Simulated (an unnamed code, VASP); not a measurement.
## Two plane-wave programs on SnSe

```
Sn Se
1.0
     0.00000    3.12116    3.12116
     3.12116    0.00000    3.12116
     3.12116    3.12116    0.00000
Sn Se
1 1
Direct
  0.00000 0.00000 0.00000
  0.75000 0.75000 0.75000
```

Change from the starting cell: ordered vacancies on the anion sites of fluorite (F-43m, No. 216).

Alike in both runs: task relaxation of cell and atoms; functional PBE; k mesh 6 × 6 × 6; occupations gaussian, width 0.1 eV; no spin polarisation.

|  | VASP | unnamed code |
| --- | --- | --- |
| version | VASP 6.6.1 | unnamed code |
| potentials or method | VASP PAW PBE potentials, release 64 (Sn_d, Se), cutoff 600 eV | scalar-relativistic, plane waves, PAW |
| valence electrons in the cell | 20 | 30 |

VASP gave:

| Property | Result |
| --- | --- |
| gap on the k mesh at the Fermi level, each at its own relaxed structure (eV) | 0.20 |
| relaxed volume (Å³/atom) | 38.74 |
| relaxed cell length with the largest relative difference (Å) | 4.785 |

Task: What did the unnamed code give for the same quantities?

Result: gap on the k mesh at the Fermi level, each at its own relaxed structure (eV): 0.21; relaxed volume (Å³/atom): 38.82; relaxed cell length with the largest relative difference (Å): 4.788.

VASP's potentials hold 20 valence electrons a cell and the unnamed code's 30, so a difference there can come from the potentials and not from the codes.

Noted on VASP's run: the volume moved by over 15 %.

How long it took:

- unnamed code: 10 s of wall time on 1 thread of an AMD EPYC 7R13 (Zen 3), started by `dft run input.yaml --threads 1 --pin off --max-ram 2048MiB --backend cpu --events-out ev --progress --plain --runs-dir out`.

Each time is that of a single run on a host shared with other jobs, which can slow it. The unnamed code's time covers its whole relaxation, of 5 steps. The unnamed code was a development build.
